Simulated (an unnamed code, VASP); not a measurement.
CdS in VASP and in the unnamed code

The input POSCAR:

```
CdS
1.0
    0.0000000000      2.6663175518      3.4662128173
    2.6663175518      0.0000000000      3.4662128173
    2.6663175518      2.6663175518      0.0000000000
Cd S
1 1
Direct
    0.0000000000      0.0000000000      0.0000000000
    0.7500000000      0.7500000000      0.7500000000
```

The input INCAR.step1:

```
SYSTEM = CdS
PREC = Accurate
ENCUT = 520
ISMEAR = 0
SIGMA = 0.05
LREAL = .False.
LASPH = .True.
NELM = 80
NBANDS = 16
GGA = PE
ALGO = Normal
EDIFF = 1E-4
LWAVE = .True.
LCHARG = .False.
```

INCAR.step2

```
SYSTEM = CdS
PREC = Accurate
ENCUT = 520
EDIFF = 1E-6
ISMEAR = 0
SIGMA = 0.05
LREAL = .False.
LASPH = .True.
NELM = 80
ALGO = Normal
ISIF = 2
LWAVE = .False.
LCHARG = .False.
METAGGA = R2SCAN
LMIXTAU = .True.
NBANDS = 16
ISTART = 1
```

File KPOINTS:

```
Automatic mesh
0
Gamma
  10 10 10
  0 0 0
```

Input for the unnamed code:

```yaml
crystal:
  lattice:
    - [0.0, 2.6663175518, 3.4662128173]
    - [2.6663175518, 0.0, 3.4662128173]
    - [2.6663175518, 2.6663175518, 0.0]
  atoms:
    - { symbol: Cd, position: [0.0, 0.0, 0.0] }
    - { symbol: S, position: [0.75, 0.75, 0.75] }
basis:
  ecutwfc: 500
kpoints:
  mp_grid: { grid: [10, 10, 10] }
hamiltonian:
  xc: r2scan
scf:
  occupations: { method: gaussian, width: 0.05 }
output:
  forces: true
  stress: true
  eigenvalues: true
```

Alike in both runs: task single point; functional r2SCAN; k mesh 10 × 10 × 10; occupations gaussian, width 0.05 eV; no spin polarisation.

|  | VASP | unnamed code |
| --- | --- | --- |
| version | VASP 6.6.1 | unnamed code |
| potentials or method | VASP PAW PBE potentials, release 64 (Cd, S) | scalar-relativistic, plane waves, PAW |
| plane-wave cutoff (eV) | 520 | 500 |
| valence electrons in the cell | 18 | 26 |

```csv
,VASP,unnamed code,unnamed code less VASP
gap on the k mesh at the Fermi level (eV),0.95,0.95,+0.005
least direct gap on the mesh (eV),0.95,0.95,+0.005
pressure (GPa),0.3,-0.1,-0.32
"traceless stress, the component that is largest in VASP (GPa)",-5.95,-6.02,-0.076
```

VASP's potentials were made for PBE, not for r2SCAN. With one functional, cell and mesh, what is left measures potentials, basis and numerics. VASP's potentials hold 18 valence electrons a cell and the unnamed code's 26, so a difference there can come from the potentials and not from the codes.

Cost of the runs:

|  | VASP | unnamed code |
| --- | --- | --- |
| wall time | not given | 21 s |
| run on | 1 core | 1 thread |
| processor | Intel Xeon 8259CL | Arm Neoverse V1 |
| launch command | `mpirun -np 1 vasp_std > vasp.out` | `dft run input.yaml --threads 1 --pin off --max-ram 2560MiB --backend cpu --events-out ev --progress --plain --runs-dir out` |

Each run was timed once on a host shared with other jobs, which can slow it. A time includes anything else that the run computed. The unnamed code was a development build.
